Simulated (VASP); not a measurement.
# Li2O (Fm-3m) in VASP: settings compared, part 2 of 2

VASP 6.6.1.

**3. Relaxation of cell and atoms, PBE+D3(BJ)**

File INCAR:

```
SYSTEM = Li2O
PREC = Accurate
ENCUT = 750
EDIFF = 1E-7
ISMEAR = -1
SIGMA = 0.05
LREAL = .False.
LASPH = .True.
NELM = 120
ALGO = Normal
ISIF = 3
LWAVE = .False.
LCHARG = .False.
GGA = PE
IVDW = 12
IBRION = 2
NSW = 60
EDIFFG = -0.01
GGA_COMPAT = .False.
NELMIN = 4
```

File KPOINTS:

```
regular mesh
0
Gamma
  10 10 10
  0 0 0
```

File POSCAR:

```
Li2O
1.0
    0.0000000000      2.3268543819      2.3268543819
    2.3268543819      0.0000000000      2.3268543819
    2.3268543819      2.3268543819      0.0000000000
O Li
1 2
Direct
    0.0000000000      0.0000000000      0.0000000000
    0.2500000000      0.2500000000      0.2500000000
    0.7500000000      0.7500000000      0.7500000000
```

Potentials or basis: VASP PAW PBE potentials, release 64 (O, Li_sv).

Command:

```
$ cat potpaw_PBE.64/O/POTCAR potpaw_PBE.64/Li_sv/POTCAR > POTCAR
$ mpirun -np 1 vasp_std > vasp.out
```

OUTCAR:

```text
SYSTEM = Li2O
   PREC = Accurate
   ENCUT = 750
   EDIFF = 1E-7
   ISMEAR = -1
   LREAL = .False.
   LASPH = .True.
   NELM = 120
   ISIF = 3
   GGA = PE
   IVDW = 12
   IBRION = 2
   NSW = 60
   EDIFFG = -0.01
   NELMIN = 4
 IVDW          = 12

 ion  position               nearest neighbor table
   1  0.000  0.000  0.000-   3 2.02   3 2.02   3 2.02   2 2.02   3 2.02   2 2.02   2 2.02   2 2.02

   2  0.250  0.250  0.250-   1 2.02   1 2.02   1 2.02   1 2.02   3 2.33   3 2.33   3 2.33   3 2.33
                             3 2.33   3 2.33
   3  0.750  0.750  0.750-   1 2.02   1 2.02   1 2.02   1 2.02   2 2.33   2 2.33   2 2.33   2 2.33
                             2 2.33   2 2.33

  LATTYP: Found a face centered cubic cell.
 ALAT       =     4.6537087638

  Lattice vectors:

 A1 = (   0.0000000000,   2.3268543819,   2.3268543819)
 A2 = (   2.3268543819,   0.0000000000,   2.3268543819)
 A3 = (   2.3268543819,   2.3268543819,   0.0000000000)

Analysis of symmetry for initial positions (statically):
=====================================================================
 Subroutine PRICEL returns:
 Original cell was already a primitive cell.

 Routine SETGRP: Setting up the symmetry group for a
 face centered cubic supercell.

 Subroutine GETGRP returns: Found 48 space group operations
 (whereof 48 operations were pure point group operations)
 out of a pool of 48 trial point group operations.

The static configuration has the point symmetry O_h .

Analysis of symmetry for dynamics (positions and initial velocities):
=====================================================================
 Subroutine PRICEL returns:
 Original cell was already a primitive cell.

 Routine SETGRP: Setting up the symmetry group for a
 face centered cubic supercell.

 Subroutine GETGRP returns: Found 48 space group operations
 (whereof 48 operations were pure point group operations)
 out of a pool of 48 trial point group operations.

The dynamic configuration has the point symmetry O_h .

 Subroutine INISYM returns: Found 48 space group operations
 (whereof 48 operations are pure point group operations),
 and found     1 'primitive' translations

----------------------------------------------------------------------------------------

                                     Primitive cell

  volume of cell :      25.1963

  direct lattice vectors                    reciprocal lattice vectors
     0.000000000  2.326854382  2.326854382    -0.214882377  0.214882377  0.214882377
     2.326854382  0.000000000  2.326854382     0.214882377 -0.214882377  0.214882377
     2.326854382  2.326854382  0.000000000     0.214882377  0.214882377 -0.214882377

  length of vectors
     3.290669025  3.290669025  3.290669025     0.372187194  0.372187194  0.372187194

  position of ions in fractional coordinates (direct lattice)
     0.000000000  0.000000000  0.000000000
     0.250000000  0.250000000  0.250000000
     0.750000000  0.750000000  0.750000000

  ion indices of the primitive-cell ions
   primitive index   ion index
                 1           1
                 2           2
                 3           3

----------------------------------------------------------------------------------------

 KPOINTS: regular mesh

Automatic generation of k-mesh.
 Grid dimensions read from file:
 generate k-points for:   10   10   10

 Generating k-lattice:

  Cartesian coordinates                     Fractional coordinates (reciprocal lattice)
    -0.021488238  0.021488238  0.021488238     0.100000000  0.000000000  0.000000000
     0.021488238 -0.021488238  0.021488238     0.000000000  0.100000000  0.000000000
     0.021488238  0.021488238 -0.021488238     0.000000000  0.000000000  0.100000000

  Length of vectors
     0.037218719  0.037218719  0.037218719

  Shift w.r.t. Gamma in fractional coordinates (k-lattice)
     0.000000000  0.000000000  0.000000000

 Subroutine IBZKPT returns following result:
 ===========================================

 Found     47 irreducible k-points:

 Following reciprocal coordinates:
            Coordinates               Weight
  0.000000  0.000000  0.000000      1.000000
  0.100000  0.000000  0.000000      8.000000
  0.200000  0.000000  0.000000      8.000000
  0.300000  0.000000  0.000000      8.000000
  0.400000  0.000000  0.000000      8.000000
  0.500000  0.000000  0.000000      4.000000
[... 16 lines left out ...]
  0.300000  0.300000  0.000000      6.000000
  0.400000  0.300000  0.000000     24.000000
 [... further k-points ...]
   k-points           NKPTS =     47   k-points in BZ     NKDIM =     47   number of bands    NBANDS=     10
   number of dos      NEDOS =    301   number of ions     NIONS =      3
   total plane-waves  NPLWV =  27000
   dimension x,y,z NGX =    30 NGY =   30 NGZ =   30
   dimension x,y,z NGXF=    60 NGYF=   60 NGZF=   60
   ions per type =               1   2
   NGX,Y,Z   is equivalent  to a cutoff of  15.16, 15.16, 15.16 a.u.
   NGXF,Y,Z  is equivalent  to a cutoff of  30.31, 30.31, 30.31 a.u.
 SYSTEM =  Li2O
   PREC   = accura    normal or accurate (medium, high low for compatibility)
   ISTART =      0    job   : 0-new  1-cont  2-samecut
   ICHARG =      2    charge: 1-file 2-atom 10-const
   ISPIN  =      1    spin polarized calculation?
   LNONCOLLINEAR =      F non collinear calculations
   LSORBIT =      F    spin-orbit coupling
   LASPH  =      T    aspherical Exc in radial PAW
   ENCUT  =  750.0 eV  55.12 Ry    7.42 a.u.   7.35  7.35  7.35*2*pi/ulx,y,z
   NELM   =    120;   NELMIN=  4; NELMDL= -5     # of ELM steps
   EDIFF  = 0.1E-06   stopping-criterion for ELM
   LREAL  =      F    real-space projection
   EDIFFG = -.1E-01   stopping-criterion for IOM
   NSW    =     60    number of steps for IOM
   IBRION =      2    ionic relax: 0-MD 1-quasi-New 2-CG
   NFREE  =      1    steps in history (QN), initial steepest desc. (CG)
   ISIF   =      3    stress and relaxation
   ISYM   =      2    0-nonsym 1-usesym 2-fastsym
   POTIM  = 0.5000    time-step for ionic-motion
   TEBEG  =    0.0;   TEEND  =   0.0 temperature during run
   PSTRESS=    0.0 pullay stress
   NELECT =      12.0000    total number of electrons
   NUPDOWN=      -1.0000    fix difference up-down
   EMIN   =  10.00;   EMAX   =-10.00  energy-range for DOS
   EFERMI =   0.00;   METHOD = LEGACY
   ISMEAR =    -1;   SIGMA  =   0.05  broadening in eV -4-tet -1-fermi 0-gaus
   EFERMI_NEDOS =   21; number of points for ismear=-14 and -15
   IALGO  =     38    algorithm
   IMIX   =      4    mixing-type and parameters
     AMIX     =   0.40;   BMIX     =  1.00
     AMIX_MAG =   1.60;   BMIX_MAG =  1.00
  volume/ion in A,a.u.               =       8.40        56.68
  Fermi-wavevector in a.u.,A,eV,Ry     =   1.278467  2.415951 22.238406  1.634477
  Thomas-Fermi vector in A             =   2.411008
   LORBIT       =      0    0 simple, 1 ext, 2 COOP (PROOUT), +10 PAW based schemes
   GGA     = PE    functional components
   LHFCALC =     F    Hartree Fock is set to
   AEXX    =    0.0000 exact exchange contribution
   IVDW    =    12    specifies the selected vdW correction
   LEPSILON=     F    determine dielectric tensor
   LRPA    =     F    only Hartree local field effects (RPA)
 conjugate gradient relaxation of ions
 non-spin polarized calculation
  energy-cutoff  :      750.00
  volume of cell :       25.20
 maximum number of plane-waves:      1211
 NGX is ok and might be reduce to    30
   NGX = 15   NGY = 15   NGZ = 15

--------------------------------------- Ionic step        1  -------------------------------------------

 number of electron      11.9999997 magnetization

 Free energy of the ion-electron system (eV)
  ---------------------------------------------------
  ext. energy  EPLUGINS =         0.00000000
  ---------------------------------------------------
  free energy    TOTEN  =       -14.35442410 eV

  energy without entropy =      -14.35442410  energy(sigma->0) =      -14.35442410

------------------------ aborting loop because EDIFF is reached ----------------------------------------

 Edisp (eV)   -0.77477

 E8    (eV) :    -0.3015
[... 32 lines left out ...]
--------------------------------------- Ionic step        2  -------------------------------------------

 number of electron      12.0000003 magnetization

 E-fermi :   2.4834     XC(G=0):  -9.8786

 val. band max:        1.4926875774   @ k =   0.0000   0.0000   0.0000
 cond. band min:       6.5298451312   @ k =   0.5000   0.5000   0.0000
 fundamental gap:      5.0371575539
 Fermi energy:         2.4834110378

 k-point     1 :       0.0000    0.0000    0.0000
  band No.  band energies     occupation
      1     -41.4327      2.00000
      2     -41.0705      2.00000
      3     -14.0048      2.00000
      4       1.4927      2.00000
      5       1.4927      2.00000
      6       1.4927      2.00000
      7       6.9809      0.00000
      8      13.6044      0.00000
      9      13.6044      0.00000
     10      13.6044      0.00000
[... 339 lines left out ...]
--------------------------------------- Ionic step        3  -------------------------------------------

 number of electron      12.0000003 magnetization

 Free energy of the ion-electron system (eV)
  ---------------------------------------------------
  ext. energy  EPLUGINS =         0.00000000
  ---------------------------------------------------
  free energy    TOTEN  =       -14.33173857 eV

  energy without entropy =      -14.33173857  energy(sigma->0) =      -14.33173857

 E-fermi :   2.7780     XC(G=0): -10.0127

 val. band max:        1.6668179382   @ k =   0.0000   0.0000   0.0000
 cond. band min:       6.7638270135   @ k =   0.5000   0.5000   0.0000
 fundamental gap:      5.0970090753
 Fermi energy:         2.7779527140

 k-point     1 :       0.0000    0.0000    0.0000
  band No.  band energies     occupation
      1     -41.2052      2.00000
      2     -40.8053      2.00000
      3     -13.8826      2.00000
      4       1.6668      2.00000
      5       1.6668      2.00000
      6       1.6668      2.00000
      7       7.3947      0.00000
      8      13.9613      0.00000
      9      13.9613      0.00000
     10      13.9613      0.00000
[... 333 lines left out ...]
  FREE ENERGIE OF THE ION-ELECTRON SYSTEM (eV)
  ---------------------------------------------------
  free  energy   TOTEN  =       -15.1758206593 eV

  energy  without entropy=      -15.1758206593  energy(sigma->0) =      -15.17582066

 reached required accuracy - stopping structural energy minimisation
```

OSZICAR:

```text
N       E                     dE             d eps       ncg     rms          rms(c)
DAV:   1     0.519203889399E+02    0.51920E+02   -0.75480E+03   940   0.165E+03
DAV:   2    -0.106413558482E+02   -0.62562E+02   -0.58407E+02  1084   0.280E+02
DAV:   3    -0.160507966287E+02   -0.54094E+01   -0.53939E+01  1690   0.677E+01
[... 28 lines left out ...]
DAV:   5    -0.143317390545E+02    0.16746E-04   -0.14454E-04  1036   0.141E-01    0.116E-02
DAV:   6    -0.143317386279E+02    0.42665E-06   -0.13939E-05  1532   0.388E-02    0.438E-03
DAV:   7    -0.143317384670E+02    0.16093E-06   -0.35933E-07  1056   0.824E-03    0.178E-03
DAV:   8    -0.143317385910E+02   -0.12404E-06   -0.23207E-07   866   0.423E-03    0.418E-04
DAV:   9    -0.143317385716E+02    0.19410E-07   -0.34728E-08   540   0.250E-03
   3 F= -.15175821E+02 E0= -.15175821E+02  d E =-.466314E-01
```

CONTCAR:

```text
Li2O
   1.00000000000000
     0.0000000000000000    2.2631340851984989    2.2631340851984989
     2.2631340851984989   -0.0000000000000000    2.2631340851984989
     2.2631340851984989    2.2631340851984989   -0.0000000000000000
  O               Li
     1     2
Direct
     0.0000000000000000    0.0000000000000000    0.0000000000000000
     0.2500000000000000    0.2500000000000000    0.2500000000000000
     0.7500000000000000    0.7500000000000000    0.7500000000000000

  0.00000000E+00  0.00000000E+00  0.00000000E+00
  0.00000000E+00  0.00000000E+00  0.00000000E+00
  0.00000000E+00  0.00000000E+00  0.00000000E+00
```

It took 40 s on 1 thread of Intel Xeon 6975P-C, shared host; peak memory 0.19 GiB.

What came out:

* Free energy: -15.1758 eV
* Relaxed volume: 7.73 Å³/atom
* Relaxed cell: a = 3.201 Å, b = 3.201 Å, c = 3.201 Å, α = 60.00°, β = 60.00°, γ = 60.00°
* Space group after relaxing (to 0.05 Å): Fm-3m (No. 225)
* Energy gained by relaxing: 15.5 meV/atom
* Ionic steps: 3
* Pressure after relaxing: -0.2 GPa
* Band gap on the k mesh: 5.10 eV, indirect (least direct gap 5.73 eV)
* Dispersion energy per atom: -0.281 eV

Step by step:
| step | energy change (eV) | largest force (eV/Å) | pressure (GPa) | volume (Å³) |
| --- | --- | --- | --- | --- |
| 1 | 0.0000 | 0.0000 | -6.79 | 25.20 |
| 2 | -0.0393 | 0.0000 | -2.93 | 23.92 |
| 3 | -0.0466 | 0.0000 | -0.18 | 23.18 |

Final structure:
```cif
data_structure
_symmetry_space_group_name_H-M 'P 1'
_symmetry_Int_Tables_number 1
_cell_length_a 3.2006
_cell_length_b 3.2006
_cell_length_c 3.2006
_cell_angle_alpha 60.000
_cell_angle_beta 60.000
_cell_angle_gamma 60.000
_cell_volume 23.18
loop_
_atom_site_label
_atom_site_type_symbol
_atom_site_fract_x
_atom_site_fract_y
_atom_site_fract_z
_atom_site_occupancy
O1 O 0.00000 0.00000 0.00000 1
Li1 Li 0.25000 0.25000 0.25000 1
Li2 Li 0.75000 0.75000 0.75000 1
```

Levels at points of the mesh, in eV from the valence-band top:
| k point | band 2 | band 3 | band 4 | band 5 | band 6 | band 7 | band 8 | band 9 | band 10 |
| --- | --- | --- | --- | --- | --- | --- | --- | --- | --- |
| (0.00, 0.00, 0.00) | -42.47 | -15.55 | 0.00 | 0.00 | 0.00 | 5.73 | 12.29 | 12.29 | 12.29 |
| (0.50, 0.00, 0.00) | -42.65 | -15.32 | -2.92 | -0.48 | -0.48 | 9.62 | 10.44 | 12.41 | 12.41 |
| (0.50, 0.50, 0.00) | -42.58 | -15.27 | -1.65 | -1.49 | -1.49 | 5.10 | 14.13 | 14.13 | 15.53 |

A k mesh can miss the band edges.

**4. Relaxation of cell and atoms, PBE+D4**

File INCAR:

```
SYSTEM = Li2O
PREC = Accurate
ENCUT = 750
EDIFF = 1E-7
ISMEAR = -1
SIGMA = 0.05
LREAL = .FALSE.
LASPH = .TRUE.
NELM = 120
ALGO = Normal
ISIF = 3
LWAVE = .FALSE.
LCHARG = .FALSE.
GGA = PE
IVDW = 13
IBRION = 2
NSW = 60
EDIFFG = -0.01
GGA_COMPAT = .FALSE.
NELMIN = 4
```

File KPOINTS:

```
regular mesh
0
G
  10 10 10
  0 0 0
```

POSCAR is that of step 3.

Command:

```
$ cat potpaw_PBE.64/O/POTCAR potpaw_PBE.64/Li_sv/POTCAR > POTCAR
$ mpirun -np 1 vasp_std > vasp.out
```

Wall time 42 s (1 thread of Intel Xeon 6975P-C, shared host); peak memory 0.17 GiB.

The run converged. Its results:

```
Free energy                            : -14.5916 eV
Relaxed volume                         : 8.05 Å³/atom
Relaxed cell                           : a = 3.245 Å, b = 3.245 Å, c = 3.245 Å, α = 60.00°, β = 60.00°, γ = 60.00°
Space group after relaxing (to 0.05 Å) : Fm-3m (No. 225)
Energy gained by relaxing              : 3.8 meV/atom
Ionic steps                            : 3
Pressure after relaxing                : 0.0 GPa
Band gap on the k mesh                 : 5.02 eV, indirect (least direct gap 5.42 eV)
Dispersion energy per atom             : -0.079 eV
```

Step by step:
| step | energy change (eV) | largest force (eV/Å) | pressure (GPa) | volume (Å³) |
| --- | --- | --- | --- | --- |
| 1 | 0.0000 | 0.0000 | -3.38 | 25.20 |
| 2 | -0.0096 | 0.0000 | -1.39 | 24.56 |
| 3 | -0.0113 | 0.0000 | 0.00 | 24.16 |

Final structure:
```xyz
3
Lattice="0.0000 2.2943 2.2943 2.2943 0.0000 2.2943 2.2943 2.2943 0.0000" Properties=species:S:1:pos:R:3 pbc="T T T"
O     0.0000    0.0000    0.0000
Li    1.1472    1.1472    1.1472
Li    3.4415    3.4415    3.4415
```

Levels at points of the mesh, in eV from the valence-band top:
| k point | band 3 | band 4 | band 5 | band 6 | band 7 | band 8 | band 9 | band 10 |
| --- | --- | --- | --- | --- | --- | --- | --- | --- |
| (0.00, 0.00, 0.00) | -15.48 | 0.00 | 0.00 | 0.00 | 5.42 | 12.06 | 12.06 | 12.06 |
| (0.50, 0.00, 0.00) | -15.25 | -2.82 | -0.46 | -0.46 | 9.34 | 10.01 | 12.18 | 12.18 |
| (0.50, 0.50, 0.00) | -15.21 | -1.62 | -1.41 | -1.41 | 5.02 | 13.73 | 13.73 | 14.98 |

A k mesh can miss the band edges.

**5. Relaxation of cell and atoms, PBEsol+D3(BJ)**

File INCAR:

```
PREC = Accurate
ENCUT = 750
EDIFF = 1E-7
ISMEAR = -1
SIGMA = 0.05
LREAL = F
LASPH = T
NELM = 120
ALGO = Normal
ISIF = 3
LWAVE = F
LCHARG = F
GGA = PS
IVDW = 12
IBRION = 2
NSW = 60
EDIFFG = -0.01
GGA_COMPAT = F
NELMIN = 4
```

File KPOINTS:

```
regular mesh
0
Gamma
  10 10 10
```

POSCAR is that of step 4.

Command:

```
$ cat potpaw_PBE.64/O/POTCAR potpaw_PBE.64/Li_sv/POTCAR > POTCAR
$ mpirun -np 1 vasp_std > vasp.out
```

Run time: 55 s. Hardware: 1 thread of Intel Xeon 6975P-C, shared host; peak memory 0.18 GiB.

The run converged. Its results:

```yaml
Free_energy: -15.4561 eV
Relaxed_volume: 7.60 Å³/atom
Relaxed_cell: a = 3.183 Å, b = 3.183 Å, c = 3.183 Å, α = 60.00°, β = 60.00°, γ = 60.00°
Space_group_after_relaxing_to_0.05_Å: Fm-3m (No. 225)
Energy_gained_by_relaxing: 21.1 meV/atom
Ionic_steps: 4
Pressure_after_relaxing: 0.0 GPa
Band_gap_on_the_k_mesh: 4.96 eV, indirect (least direct gap 5.74 eV)
Dispersion_energy_per_atom: -0.239 eV
```

Step by step:
```csv
step,energy change (eV),largest force (eV/Å),pressure (GPa),volume (Å³)
1,0.0000,0.0000,-7.85,25.20
2,-0.0530,0.0000,-3.49,23.73
3,-0.0632,0.0000,-0.27,22.88
4,-0.0633,0.0000,0.00,22.81
```

Final structure:
```
O Li
1.0
     0.00000    2.25088    2.25088
     2.25088    0.00000    2.25088
     2.25088    2.25088    0.00000
O Li
1 2
Direct
  0.00000 0.00000 0.00000
  0.25000 0.25000 0.25000
  0.75000 0.75000 0.75000
```

Levels at points of the mesh, in eV from the valence-band top:
```tsv
k point	band 2	band 3	band 4	band 5	band 6	band 7	band 8	band 9	band 10
(0.00, 0.00, 0.00)	-41.69	-15.48	0.00	0.00	0.00	5.74	12.23	12.23	12.23
(0.50, 0.00, 0.00)	-41.89	-15.25	-3.01	-0.50	-0.50	9.60	10.51	12.34	12.34
(0.50, 0.50, 0.00)	-41.81	-15.21	-1.68	-1.54	-1.54	4.96	14.14	14.14	15.66
```

Caveat: the PAW data sets were made with another functional, which shifts forces and pressure a little.

**6. Relaxation of cell and atoms, PBEsol+D4**

INCAR, as its differences from that of step 5:

```diff
@@ -13,3 +13,3 @@
 GGA = PS
-IVDW = 12
+IVDW = 13
 IBRION = 2
```

File KPOINTS:

```
Automatic mesh
0
Gamma
  10 10 10
```

POSCAR is that of step 5.

Potentials or basis: VASP PAW PBE potentials, release 64 (O, Li_sv).

Command:

```
$ cat potpaw_PBE.64/O/POTCAR potpaw_PBE.64/Li_sv/POTCAR > POTCAR
$ mpirun -np 1 vasp_std > vasp.out
```

Wall time 32 s (1 thread of AMD EPYC 9R45 (Zen 5), shared host); peak memory 0.14 GiB.

The run converged. Its results:

- Free energy: -14.8941 eV
- Relaxed volume: 7.94 Å³/atom
- Relaxed cell: a = 3.229 Å, b = 3.229 Å, c = 3.229 Å, α = 60.00°, β = 60.00°, γ = 60.00°
- Space group after relaxing (to 0.05 Å): Fm-3m (No. 225)
- Energy gained by relaxing: 6.9 meV/atom
- Ionic steps: 3
- Pressure after relaxing: -0.1 GPa
- Band gap on the k mesh: 4.89 eV, indirect (least direct gap 5.41 eV)
- Dispersion energy per atom: -0.045 eV

The path:
| step | energy change (eV) | largest force (eV/Å) | pressure (GPa) | volume (Å³) |
| --- | --- | --- | --- | --- |
| 1 | 0.0000 | 0.0000 | -4.52 | 25.20 |
| 2 | -0.0174 | 0.0000 | -1.93 | 24.34 |
| 3 | -0.0208 | 0.0000 | -0.08 | 23.81 |

Final structure:
```xyz
3
Lattice="0.0000 2.2835 2.2835 2.2835 0.0000 2.2835 2.2835 2.2835 0.0000" Properties=species:S:1:pos:R:3 pbc="T T T"
O     0.0000    0.0000    0.0000
Li    1.1417    1.1417    1.1417
Li    3.4252    3.4252    3.4252
```

Levels at points of the mesh, in eV from the valence-band top:
```tsv
k point	band 4	band 5	band 6	band 7	band 8	band 9
(0.00, 0.00, 0.00)	0.00	0.00	0.00	5.41	12.00	12.00
(0.50, 0.00, 0.00)	-2.90	-0.47	-0.47	9.31	10.06	12.11
(0.50, 0.50, 0.00)	-1.64	-1.46	-1.46	4.89	13.73	13.73
```

Caveat: the PAW data sets were made with another functional, which shifts forces and pressure a little. A k mesh can miss the band edges.

**7. Summary**

| task | level | cell | smearing | gap on the mesh (eV) | pressure (GPa) | relaxed volume (Å³/atom) |
| --- | --- | --- | --- | --- | --- | --- |
| single point | PBE | as given | gaussian 0.028 eV | 4.94 | -1.7 | - |
| relaxation of cell and atoms | PBE+D3(BJ) | relaxed | fermi-dirac 0.05 eV | 5.10 | -0.2 | 7.73 |
| relaxation of cell and atoms | PBE+D4 | relaxed | fermi-dirac 0.05 eV | 5.02 | 0.0 | 8.05 |
| relaxation of cell and atoms | PBEsol+D3(BJ) | relaxed | fermi-dirac 0.05 eV | 4.96 | 0.0 | 7.60 |
| relaxation of cell and atoms | PBEsol+D4 | relaxed | fermi-dirac 0.05 eV | 4.89 | -0.1 | 7.94 |

Alike in all rows: potentials or basis VASP PAW PBE potentials, release 64 (O, Li_sv); no spin polarisation; k mesh 10 × 10 × 10; cutoff (eV) 750.

Caveats: the PAW data sets were made with another functional, which shifts forces and pressure a little (some runs).

Total energies depend on the potentials used, so only differences within one code and one set of settings carry meaning.
